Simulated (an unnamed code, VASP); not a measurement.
# One calculation of C, two programs

```
C
1.0
     0.00000    1.92910    1.70397
     1.66424    0.00000    1.70397
     1.66424    1.92910    0.00000
C
2
Direct
  0.50000 0.50000 0.50000
  0.75000 0.75000 0.75000
```

Change from the starting cell: strain +e along x and -e along y -0.0750, strain +e along z and -e/2 along x and y -0.0350.

Alike in both runs: task single point; functional LDA; k mesh 12 × 12 × 12; occupations gaussian, width 0.05 eV; no spin polarisation.

```csv
,VASP,unnamed code
version,VASP 6.6.1,unnamed code
potentials or method,"VASP PAW LDA potentials, release 64 (C_h), cutoff 910 eV","scalar-relativistic, plane waves, PAW"
valence electrons in the cell,8,8
```

```csv
,VASP,unnamed code,unnamed code less VASP
gap on the k mesh at the Fermi level (eV),2.05,2.06,+0.010
least direct gap on the mesh (eV),4.19,4.18,-0.002
```

LDA's correlation is that of Perdew and Zunger in VASP and of Perdew and Wang (1992) in the unnamed code.

Noted on VASP's run: the cutoff is short for stress, so the pressure is rough.

How long it took:

- unnamed code: 2 s of wall time on 1 thread of an Arm Neoverse V2, started by `dft run input.yaml --threads 1 --pin off --max-ram 2048MiB --backend cpu --events-out ev --progress --plain --runs-dir out`.

Each run was timed once on a shared host, so it is rough. A time includes anything else that the run computed. The unnamed code was a development build.
